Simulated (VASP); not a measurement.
Set up this calculation in VASP 6.6.1, as the native input.

```
Task                   : single point
Functional             : PBE
Potentials or basis    : VASP PAW PBE potentials, release 64 (Mg, Ge_d, Sb)
Cutoff                 : 600 eV
k mesh                 : 4 × 4 × 4
Occupations            : methfessel-paxton, width 0.5 eV
Spin                   : no spin polarisation
Dipole correction      : no
Further INCAR settings : ALGO = Normal; EDIFF = 1e-06; NBANDS = 21
```

The structure of MgGeSb2 lies in POSCAR:

```
MgGeSb2
1.0
    2.2368272248      1.2914328004      7.3713003762
   -2.2368272248      1.2914328004      7.3713003762
    0.0000000000     -2.5828656008      7.3713003762
Mg Ge Sb
1 1 2
Direct
    1.0058516103      0.0058516103      0.0058516103
    0.4932466676      0.4932466676      0.4932466676
    0.3763498914      0.3763498914      0.3763498914
    0.8745518306      0.8745518306      0.8745518306
```

These files were run (other wordings do the same):

INCAR

```
PREC = Accurate ; ENCUT = 600
EDIFF = 1E-6 ; ISMEAR = 1
SIGMA = 0.5 ; LREAL = False
LASPH = True ; NELM = 120
ALGO = Normal ; ISIF = 2
LWAVE = False ; LCHARG = False
GGA = PE ; NBANDS = 21
GGA_COMPAT = False
```

KPOINTS

```
Automatic mesh
0
Gamma
  4 4 4
```

Potentials or basis: VASP PAW PBE potentials, release 64 (Mg, Ge_d, Sb).

Launch:

```console
$ cat potpaw_PBE.64/Mg/POTCAR potpaw_PBE.64/Ge_d/POTCAR potpaw_PBE.64/Sb/POTCAR > POTCAR
$ mpirun -np 1 vasp_std > vasp.out
```

It gave:

```json
{
  "Pressure": "1.5 GPa",
  "Largest force": "0.396 eV/Å",
  "Band gap on the k mesh": "zero (bands 13 and 14 overlap by 0.49 eV)"
}
```

Caveat: the k points lie up to 0.41 Å⁻¹ apart; semilocal functionals underestimate gaps, and a narrow one can read as zero; spin-orbit coupling is left out, which moves the levels of the heavy elements.

Wall time 100 s on 1 thread of Intel Xeon 8481C, with other jobs on the host, peak memory 0.56 GiB.
